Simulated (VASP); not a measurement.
# PbS (Fm-3m) in VASP: single point with PBE

Aim: the single point of PbS with PBE.

Everything below comes from runs of VASP 6.6.1. Logs are shortened: lines on timing, memory, paths and dates and some standing lists are left out, and cuts for length are marked.

## (1) The cell of the first run

Symmetry: Fm-3m, No. 225, cubic system. The conventional cell has a = 6.009 Å, b = 6.009 Å, c = 6.009 Å, α = 90.00°, β = 90.00°, γ = 90.00°. Within 4.0 Å of Pb (site symmetry m-3m) lie 6 S at 3.00 Å. S (site symmetry m-3m) has 6 Pb at 3.00 Å within 4.0 Å.

## (2) Single point, PBE

INCAR reads:

```
SYSTEM = PbS
PREC = Accurate
ENCUT = 500
EDIFF = 1E-6
ISMEAR = 0
SIGMA = 0.02
LREAL = .False.
LASPH = .True.
NELM = 120
ALGO = Normal
ISIF = 2
LWAVE = .False.
LCHARG = .False.
GGA = PE
NBANDS = 17
GGA_COMPAT = .False.
```

KPOINTS reads:

```
Automatic mesh
0
Gamma
  10 10 10
  0 0 0
```

POSCAR reads:

```
PbS
1.0
    0.0000000000      3.0044371383      3.0044371383
    3.0044371383      0.0000000000      3.0044371383
    3.0044371383      3.0044371383      0.0000000000
Pb S
1 1
Direct
    0.0000000000      0.0000000000      0.0000000000
    0.5000000000      0.5000000000      0.5000000000
```

Potentials or basis: VASP PAW PBE potentials, release 64 (Pb_d, S).

Launch:

```console
$ cat potpaw_PBE.64/Pb_d/POTCAR potpaw_PBE.64/S/POTCAR > POTCAR
$ mpirun -np 1 vasp_std > vasp.out
```

OUTCAR:

```text
SYSTEM = PbS
   PREC = Accurate
   ENCUT = 500
   EDIFF = 1E-6
   ISMEAR = 0
   LREAL = .False.
   LASPH = .True.
   NELM = 120
   ISIF = 2
   GGA = PE

 ion  position               nearest neighbor table
   1  0.000  0.000  0.000-   2 3.00   2 3.00   2 3.00   2 3.00   2 3.00   2 3.00
   2  0.500  0.500  0.500-   1 3.00   1 3.00   1 3.00   1 3.00   1 3.00   1 3.00

  LATTYP: Found a face centered cubic cell.
 ALAT       =     6.0088742766

  Lattice vectors:

 A1 = (   0.0000000000,   3.0044371383,   3.0044371383)
 A2 = (   3.0044371383,   0.0000000000,   3.0044371383)
 A3 = (   3.0044371383,   3.0044371383,   0.0000000000)

Analysis of symmetry for initial positions (statically):
=====================================================================
 Subroutine PRICEL returns:
 Original cell was already a primitive cell.

 Routine SETGRP: Setting up the symmetry group for a
 face centered cubic supercell.

 Subroutine GETGRP returns: Found 48 space group operations
 (whereof 48 operations were pure point group operations)
 out of a pool of 48 trial point group operations.

The static configuration has the point symmetry O_h .

Analysis of symmetry for dynamics (positions and initial velocities):
=====================================================================
 Subroutine PRICEL returns:
 Original cell was already a primitive cell.

 Routine SETGRP: Setting up the symmetry group for a
 face centered cubic supercell.

 Subroutine GETGRP returns: Found 48 space group operations
 (whereof 48 operations were pure point group operations)
 out of a pool of 48 trial point group operations.

The dynamic configuration has the point symmetry O_h .

 Subroutine INISYM returns: Found 48 space group operations
 (whereof 48 operations are pure point group operations),
 and found     1 'primitive' translations

----------------------------------------------------------------------------------------

                                     Primitive cell

  volume of cell :      54.2400

  direct lattice vectors                    reciprocal lattice vectors
     0.000000000  3.004437138  3.004437138    -0.166420523  0.166420523  0.166420523
     3.004437138  0.000000000  3.004437138     0.166420523 -0.166420523  0.166420523
     3.004437138  3.004437138  0.000000000     0.166420523  0.166420523 -0.166420523

  length of vectors
     4.248915748  4.248915748  4.248915748     0.288248801  0.288248801  0.288248801

  position of ions in fractional coordinates (direct lattice)
     0.000000000  0.000000000  0.000000000
     0.500000000  0.500000000  0.500000000

  ion indices of the primitive-cell ions
   primitive index   ion index
                 1           1
                 2           2

----------------------------------------------------------------------------------------

 KPOINTS: Automatic mesh

Automatic generation of k-mesh.
 Grid dimensions read from file:
 generate k-points for:   10   10   10

 Generating k-lattice:

  Cartesian coordinates                     Fractional coordinates (reciprocal lattice)
    -0.016642052  0.016642052  0.016642052     0.100000000  0.000000000  0.000000000
     0.016642052 -0.016642052  0.016642052     0.000000000  0.100000000  0.000000000
     0.016642052  0.016642052 -0.016642052     0.000000000  0.000000000  0.100000000

  Length of vectors
     0.028824880  0.028824880  0.028824880

  Shift w.r.t. Gamma in fractional coordinates (k-lattice)
     0.000000000  0.000000000  0.000000000

 Subroutine IBZKPT returns following result:
 ===========================================

 Found     47 irreducible k-points:

 Following reciprocal coordinates:
            Coordinates               Weight
  0.000000  0.000000  0.000000      1.000000
  0.100000  0.000000  0.000000      8.000000
  0.200000  0.000000  0.000000      8.000000
  0.300000  0.000000  0.000000      8.000000
  0.400000  0.000000  0.000000      8.000000
  0.500000  0.000000  0.000000      4.000000
[... 16 lines left out ...]
  0.300000  0.300000  0.000000      6.000000
  0.400000  0.300000  0.000000     24.000000
 [... further k-points ...]
   k-points           NKPTS =     47   k-points in BZ     NKDIM =     47   number of bands    NBANDS=     17
   number of dos      NEDOS =    301   number of ions     NIONS =      2
   total plane-waves  NPLWV =  32768
   dimension x,y,z NGX =    32 NGY =   32 NGZ =   32
   dimension x,y,z NGXF=    64 NGYF=   64 NGZF=   64
   ions per type =               1   1
   NGX,Y,Z   is equivalent  to a cutoff of  12.52, 12.52, 12.52 a.u.
   NGXF,Y,Z  is equivalent  to a cutoff of  25.04, 25.04, 25.04 a.u.
 SYSTEM =  PbS
   PREC   = accura    normal or accurate (medium, high low for compatibility)
   ISTART =      0    job   : 0-new  1-cont  2-samecut
   ICHARG =      2    charge: 1-file 2-atom 10-const
   ISPIN  =      1    spin polarized calculation?
   LNONCOLLINEAR =      F non collinear calculations
   LSORBIT =      F    spin-orbit coupling
   LASPH  =      T    aspherical Exc in radial PAW
   ENCUT  =  500.0 eV  36.75 Ry    6.06 a.u.   7.75  7.75  7.75*2*pi/ulx,y,z
   NELM   =    120;   NELMIN=  2; NELMDL= -5     # of ELM steps
   EDIFF  = 0.1E-05   stopping-criterion for ELM
   LREAL  =      F    real-space projection
   EDIFFG = 0.1E-04   stopping-criterion for IOM
   NSW    =      0    number of steps for IOM
   IBRION =     -1    ionic relax: 0-MD 1-quasi-New 2-CG
   NFREE  =      0    steps in history (QN), initial steepest desc. (CG)
   ISIF   =      2    stress and relaxation
   ISYM   =      2    0-nonsym 1-usesym 2-fastsym
   POTIM  = 0.5000    time-step for ionic-motion
   TEBEG  =    0.0;   TEEND  =   0.0 temperature during run
   PSTRESS=    0.0 pullay stress
   NELECT =      20.0000    total number of electrons
   NUPDOWN=      -1.0000    fix difference up-down
   EMIN   =  10.00;   EMAX   =-10.00  energy-range for DOS
   EFERMI =   0.00;   METHOD = LEGACY
   ISMEAR =     0;   SIGMA  =   0.02  broadening in eV -4-tet -1-fermi 0-gaus
   EFERMI_NEDOS =   21; number of points for ismear=-14 and -15
   IALGO  =     38    algorithm
   IMIX   =      4    mixing-type and parameters
     AMIX     =   0.40;   BMIX     =  1.00
     AMIX_MAG =   1.60;   BMIX_MAG =  1.00
  volume/ion in A,a.u.               =      27.12       183.01
  Fermi-wavevector in a.u.,A,eV,Ry     =   1.173938  2.218421 18.750593  1.378130
  Thomas-Fermi vector in A             =   2.310343
   LORBIT       =      0    0 simple, 1 ext, 2 COOP (PROOUT), +10 PAW based schemes
   GGA     = PE    functional components
   LHFCALC =     F    Hartree Fock is set to
   AEXX    =    0.0000 exact exchange contribution
   IVDW    =     0    specifies the selected vdW correction
   LEPSILON=     F    determine dielectric tensor
   LRPA    =     F    only Hartree local field effects (RPA)
 non-spin polarized calculation
 Gauss-broadening in eV      SIGMA  =   0.02
  energy-cutoff  :      500.00
  volume of cell :       54.24
 maximum number of plane-waves:      1411
   NGX = 15   NGY = 15   NGZ = 15

 number of electron      20.0000003 magnetization

 Free energy of the ion-electron system (eV)
  ---------------------------------------------------
  ext. energy  EPLUGINS =         0.00000000
  ---------------------------------------------------
  free energy    TOTEN  =        -8.76945174 eV

  energy without entropy =       -8.76945174  energy(sigma->0) =       -8.76945174

 E-fermi :   5.4306     XC(G=0):  -9.5005

 val. band max:        5.2817543054   @ k =   0.5000   0.0000   0.0000
 cond. band min:       5.7806138889   @ k =   0.5000   0.0000   0.0000
 fundamental gap:      0.4988595836
 Fermi energy:         5.4306397074

 k-point     1 :       0.0000    0.0000    0.0000
  band No.  band energies     occupation
      1     -11.4463      2.00000
      2     -11.4463      2.00000
      3     -11.4463      2.00000
      4     -11.4289      2.00000
      5     -11.4289      2.00000
      6      -7.9335      2.00000
[... 9 lines left out ...]
     16      12.1480      0.00000
     17      14.0877      0.00000

 k-point     2 :       0.1000    0.0000    0.0000
  band No.  band energies     occupation
      1     -11.4458      2.00000
      2     -11.4441      2.00000
      3     -11.4441      2.00000
      4     -11.4297      2.00000
      5     -11.4297      2.00000
      6      -7.8530      2.00000
[... 9 lines left out ...]
     16      12.3866      0.00000
     17      14.8635      0.00000

 k-point     3 :       0.2000    0.0000    0.0000
  band No.  band energies     occupation
      1     -11.4447      2.00000
      2     -11.4440      2.00000
      3     -11.4440      2.00000
      4     -11.4264      2.00000
      5     -11.4264      2.00000
      6      -7.6230      2.00000
[... 9 lines left out ...]
     16      12.9516      0.00000
     17      16.2960      0.00000

 k-point     4 :       0.3000    0.0000    0.0000
  band No.  band energies     occupation
      1     -11.4500      2.00000
      2     -11.4500      2.00000
      3     -11.4436      2.00000
      4     -11.4161      2.00000
      5     -11.4161      2.00000
      6      -7.2858      2.00000
[... 9 lines left out ...]
     16      13.7862      0.00000
     17      17.4686      0.00000

 k-point     5 :       0.4000    0.0000    0.0000
  band No.  band energies     occupation
      1     -11.4558      2.00000
      2     -11.4558      2.00000
      3     -11.4429      2.00000
      4     -11.4068      2.00000
      5     -11.4068      2.00000
      6      -6.9437      2.00000
[... 9 lines left out ...]
     16      14.8111      0.00000
     17      16.6471      0.00000

 k-point     6 :       0.5000    0.0000    0.0000
  band No.  band energies     occupation
      1     -11.4581      2.00000
      2     -11.4581      2.00000
      3     -11.4427      2.00000
      4     -11.4032      2.00000
      5     -11.4032      2.00000
      6      -6.7859      2.00000
[... 9 lines left out ...]
     16      15.5049      0.00000
     17      15.7900      0.00000

 k-point     7 :       0.1000    0.1000    0.0000
  band No.  band energies     occupation
      1     -11.4483      2.00000
      2     -11.4415      2.00000
      3     -11.4415      2.00000
      4     -11.4351      2.00000
      5     -11.4267      2.00000
      6      -7.8255      2.00000
[... 9 lines left out ...]
     16      12.8806      0.00000
     17      14.5534      0.00000

 k-point     8 :       0.2000    0.1000    0.0000
  band No.  band energies     occupation
      1     -11.4489      2.00000
      2     -11.4441      2.00000
      3     -11.4382      2.00000
      4     -11.4342      2.00000
      5     -11.4230      2.00000
      6      -7.6436      2.00000
[... 9 lines left out ...]
     16      13.4995      0.00000
     17      15.3546      0.00000
[... 203 lines left out ...]
      1     -11.4864      2.00000
      2     -11.4413      2.00000
      3     -11.4394      2.00000
      4     -11.4160      2.00000
      5     -11.4012      2.00000
      6      -6.6721      2.00000
[... 9 lines left out ...]
     16      15.8918      0.00000
     17      16.3552      0.00000

 k-point    20 :      -0.4000    0.2000    0.0000
  band No.  band energies     occupation
      1     -11.4802      2.00000
      2     -11.4435      2.00000
      3     -11.4343      2.00000
      4     -11.4173      2.00000
      5     -11.4062      2.00000
      6      -6.6316      2.00000
[... 9 lines left out ...]
     16      14.8287      0.00000
     17      16.9979      0.00000

 k-point    21 :      -0.3000    0.2000    0.0000
  band No.  band energies     occupation
      1     -11.4681      2.00000
      2     -11.4446      2.00000
      3     -11.4350      2.00000
      4     -11.4165      2.00000
      5     -11.4161      2.00000
      6      -6.8441      2.00000
[... 9 lines left out ...]
     16      15.2351      0.00000
     17      16.3333      0.00000

 k-point    22 :      -0.2000    0.2000    0.0000
  band No.  band energies     occupation
      1     -11.4549      2.00000
      2     -11.4433      2.00000
      3     -11.4403      2.00000
      4     -11.4270      2.00000
      5     -11.4152      2.00000
      6      -7.1664      2.00000
[... 9 lines left out ...]
     16      15.1480      0.00000
     17      15.5729      0.00000

 k-point    23 :       0.3000    0.3000    0.0000
  band No.  band energies     occupation
      1     -11.4974      2.00000
      2     -11.4603      2.00000
      3     -11.4143      2.00000
      4     -11.4125      2.00000
      5     -11.4125      2.00000
      6      -7.0520      2.00000
[... 9 lines left out ...]
     16      15.7465      0.00000
     17      16.1626      0.00000

 k-point    24 :       0.4000    0.3000    0.0000
  band No.  band energies     occupation
      1     -11.5140      2.00000
      2     -11.4602      2.00000
      3     -11.4173      2.00000
      4     -11.4070      2.00000
      5     -11.4023      2.00000
      6      -6.7891      2.00000
[... 9 lines left out ...]
     16      16.2435      0.00000
     17      16.9128      0.00000

 [... further k-points ...]

------------------------ aborting loop because EDIFF is reached ----------------------------------------

  FORCE on cell =-STRESS in cart. coord.  units (eV):
  Direction    XX          YY          ZZ          XY          YZ          ZX
  --------------------------------------------------------------------------------------
  -------------------------------------------------------------------------------------
  Total       -0.0224004     -0.0224004     -0.0224004      0.0000000     -0.0000000      0.0000000
  in kB       -0.6616782     -0.6616782     -0.6616782      0.0000000     -0.0000000      0.0000000
  external PRESSURE =      -0.6616782 kB  Pullay stress =       0.0000000 kB

 VOLUME and BASIS-vectors are now :
 -----------------------------------------------------------------------------
  energy-cutoff  :      500.00
  volume of cell :       54.24
      direct lattice vectors                 reciprocal lattice vectors
     0.000000000  3.004437138  3.004437138    -0.166420523  0.166420523  0.166420523
     3.004437138  0.000000000  3.004437138     0.166420523 -0.166420523  0.166420523
     3.004437138  3.004437138  0.000000000     0.166420523  0.166420523 -0.166420523

 POSITION                                       TOTAL-FORCE (eV/Angst)
 -----------------------------------------------------------------------------------
      0.00000      0.00000      0.00000        -0.000000     -0.000000     -0.000000
      3.00444      3.00444      3.00444         0.000000      0.000000      0.000000
 -----------------------------------------------------------------------------------
    total drift:                                0.000000     -0.000000     -0.000000

  FREE ENERGIE OF THE ION-ELECTRON SYSTEM (eV)
  ---------------------------------------------------
  free  energy   TOTEN  =        -8.7694517423 eV

  energy  without entropy=       -8.7694517423  energy(sigma->0) =       -8.76945174
```

Run time: 35 s. Hardware: 1 thread of Intel Xeon 8481C, shared host; peak memory 0.19 GiB.

Results:

| Item | Value |
| --- | --- |
| Free energy | -8.7695 eV |
| Pressure | -0.1 GPa |
| Band gap on the k mesh | 0.50 eV |

Caveat: spin-orbit coupling is left out, which moves the levels of the heavy elements. A k mesh can miss the band edges.
